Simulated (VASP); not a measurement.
# FeNi3 (I4/mmm) in VASP: notebook, part 2 of 2

VASP 6.6.1. The steps go on from the part before.

## (5) Single point, PBEsol

This run uses another cell than the first one, of 10.61 Å³/atom.

Contents of INCAR:

```
PREC = Accurate ; ENCUT = 520
EDIFF = 1E-6 ; ISMEAR = 0
SIGMA = 0.1 ; LREAL = F
LASPH = T ; NELM = 60
ALGO = Fast ; ISIF = 2
LWAVE = F ; LCHARG = F
GGA = PS ; NBANDS = 27
```

Contents of KPOINTS:

```
Automatic mesh
0
Gamma
  16 16 16
```

Contents of POSCAR:

```
FeNi3
1.0
   -1.7430979780      1.7430979780      3.4917538114
    1.7430979780     -1.7430979780      3.4917538114
    1.7430979780      1.7430979780     -3.4917538114
Fe Ni
1 3
Direct
    0.0000000000      0.0000000000      0.0000000000
    0.5000000000      0.5000000000      0.0000000000
    0.7500000000      0.2500000000      0.5000000000
    0.2500000000      0.7500000000      0.5000000000
```

Potentials or basis: VASP PAW PBE potentials, release 64 (Fe, Ni).

Run with:

```
$ cat potpaw_PBE.64/Fe/POTCAR potpaw_PBE.64/Ni/POTCAR > POTCAR
$ mpirun -np 1 vasp_std > vasp.out
```

OUTCAR:

```text
PREC = Accurate
   ENCUT = 520
   EDIFF = 1E-6
   ISMEAR = 0
   LREAL = F
   LASPH = T
   NELM = 60
   ISIF = 2
   GGA = PS

 ion  position               nearest neighbor table
   1  0.000  0.000  0.000-   2 2.47   2 2.47   2 2.47   2 2.47   4 2.47   3 2.47   4 2.47   3 2.47
                             3 2.47   3 2.47   4 2.47   4 2.47
   2  0.500  0.500  0.000-   1 2.47   1 2.47   1 2.47   1 2.47   4 2.47   3 2.47   4 2.47   3 2.47
                             4 2.47   4 2.47   3 2.47   3 2.47
   3  0.750  0.250  0.500-   4 2.47   4 2.47   4 2.47   4 2.47   2 2.47   1 2.47   2 2.47   1 2.47
                             2 2.47   2 2.47   1 2.47   1 2.47
   4  0.250  0.750  0.500-   3 2.47   3 2.47   3 2.47   3 2.47   2 2.47   1 2.47   2 2.47   1 2.47
                             1 2.47   1 2.47   2 2.47   2 2.47

  LATTYP: Found a body centered tetragonal cell.
 ALAT       =     3.4861959560
 C/A-ratio  =     2.0031884928

  Lattice vectors:

 A1 = (  -1.7430979780,   1.7430979780,   3.4917538114)
 A2 = (   1.7430979780,  -1.7430979780,   3.4917538114)
 A3 = (   1.7430979780,   1.7430979780,  -3.4917538114)

Analysis of symmetry for initial positions (statically):
=====================================================================
[... 181 lines left out ...]
 fundamental gap:      0.0016939072
 Fermi energy:         8.7253983317

 k-point     1 :       0.0000    0.0000    0.0000
  band No.  band energies     occupation
      1      -0.3904      2.00000
      2       4.0521      2.00000
      3       4.6890      2.00000
      4       4.9998      2.00000
      5       5.0663      2.00000
      6       5.8116      2.00000
[... 709 lines left out ...]
     26      16.7339      0.00000
     27      18.6995      0.00000

 [... further k-points ...]

------------------------ aborting loop because EDIFF is reached ----------------------------------------

  FORCE on cell =-STRESS in cart. coord.  units (eV):
  Direction    XX          YY          ZZ          XY          YZ          ZX
  --------------------------------------------------------------------------------------
  -------------------------------------------------------------------------------------
  Total       -2.3869992     -2.3869992     -2.4207515      0.0000000      0.0000000      0.0000000
  in kB      -90.1188523    -90.1188523    -91.3931356      0.0000000      0.0000000      0.0000000
  external PRESSURE =     -90.5436134 kB  Pullay stress =       0.0000000 kB

 VOLUME and BASIS-vectors are now :
 -----------------------------------------------------------------------------
  energy-cutoff  :      520.00
  volume of cell :       42.44
      direct lattice vectors                 reciprocal lattice vectors
    -1.743097978  1.743097978  3.491753811     0.000000000  0.286845608  0.143194517
     1.743097978 -1.743097978  3.491753811     0.286845608  0.000000000  0.143194517
     1.743097978  1.743097978 -3.491753811     0.286845608  0.286845608  0.000000000

 POSITION                                       TOTAL-FORCE (eV/Angst)
 -----------------------------------------------------------------------------------
      0.00000      0.00000      0.00000         0.000000     -0.000000     -0.000000
      0.00000      0.00000      3.49175         0.000000     -0.000000     -0.000000
     -0.00000      1.74310      1.74588        -0.000000      0.000000      0.000000
      1.74310     -0.00000      1.74588        -0.000000      0.000000      0.000000
 -----------------------------------------------------------------------------------
    total drift:                               -0.000000     -0.000000      0.000000

  FREE ENERGIE OF THE ION-ELECTRON SYSTEM (eV)
  ---------------------------------------------------
  free  energy   TOTEN  =       -26.8399133982 eV

  energy  without entropy=      -26.7924810721  energy(sigma->0) =      -26.81619724
```

OSZICAR:

```text
N       E                     dE             d eps       ncg     rms          rms(c)
DAV:   1     0.242820156278E+03    0.24282E+03   -0.17495E+04 19534   0.202E+03
DAV:   2    -0.184096013336E+02   -0.26123E+03   -0.25027E+03 18846   0.353E+02
DAV:   3    -0.322895449377E+02   -0.13880E+02   -0.13290E+02 19664   0.113E+02
DAV:   4    -0.324713836011E+02   -0.18184E+00   -0.18159E+00 20528   0.139E+01
DAV:   5    -0.324767714265E+02   -0.53878E-02   -0.53876E-02 26854   0.190E+00    0.224E+01
RMM:   6    -0.289085813078E+02    0.35682E+01   -0.40790E+01 19779   0.759E+01    0.210E+01
RMM:   7    -0.343786219029E+02   -0.54700E+01   -0.12442E+01 19395   0.383E+01    0.300E+01
RMM:   8    -0.314557922932E+02    0.29228E+01   -0.55345E+00 19429   0.281E+01    0.274E+01
RMM:   9    -0.273827797231E+02    0.40730E+01   -0.19047E+00 19404   0.159E+01    0.852E+00
RMM:  10    -0.268815454535E+02    0.50123E+00   -0.67527E-01 19583   0.722E+00    0.294E+00
RMM:  11    -0.268612409648E+02    0.20304E-01   -0.77384E-02 20209   0.335E+00    0.196E+00
RMM:  12    -0.268411178253E+02    0.20123E-01   -0.36947E-02 20594   0.139E+00    0.589E-01
RMM:  13    -0.268398283319E+02    0.12895E-02   -0.58243E-03 21554   0.831E-01    0.939E-02
RMM:  14    -0.268398991312E+02   -0.70799E-04   -0.10588E-03 23163   0.207E-01    0.702E-02
RMM:  15    -0.268399076196E+02   -0.84884E-05   -0.19717E-04 23604   0.128E-01    0.305E-02
RMM:  16    -0.268399147394E+02   -0.71199E-05   -0.68375E-05 24834   0.538E-02    0.256E-02
RMM:  17    -0.268399131195E+02    0.16200E-05   -0.15670E-05 22717   0.280E-02    0.442E-03
RMM:  18    -0.268399133982E+02   -0.27876E-06   -0.29913E-06 13964   0.118E-02
   1 F= -.26839913E+02 E0= -.26816197E+02  d E =-.474323E-01
```

It took 3.3 min on 1 thread of Intel Xeon 6975P-C (Granite Rapids), shared host; peak memory 0.47 GiB.

What came out:

| Quantity | Value |
| --- | --- |
| Free energy | -26.8399 eV |
| Pressure | -9.1 GPa |
| Band gap on the k mesh | zero (bands 19 and 20 overlap by 0.68 eV) |

Caveat: the cell stands under tension; the PAW data sets were made with another functional, which shifts forces and pressure a little; the run has no spin polarisation. Spin polarisation is off, so any magnetic state and its effect on volume and gap are missing.

## (6) The runs side by side

| cell | gap on the mesh (eV) | pressure (GPa) |
| --- | --- | --- |
| a = 4.022 Å, angles 131.9, 131.9, 70.4°, 4 atoms | none | 50.8 |
| a = 4.120 Å, angles 131.9, 131.9, 70.4°, 4 atoms | none | 21.4 |
| a = 4.214 Å, angles 131.9, 131.9, 70.4°, 4 atoms | none | 0.8 |
| a = 4.274 Å, angles 131.9, 131.9, 70.4°, 4 atoms | none | -9.1 |

Alike in all rows: task single point; level PBEsol; potentials or basis VASP PAW PBE potentials, release 64 (Fe, Ni); no spin polarisation; k mesh 16 × 16 × 16; cutoff (eV) 520; smearing gaussian 0.1 eV.

Caveats: the PAW data sets were made with another functional, which shifts forces and pressure a little; the run has no spin polarisation; the cell stands under pressure (at least some runs); the cell stands under tension (at least some runs).

Total energies depend on the potentials used, so only differences within one code and one set of settings carry meaning.
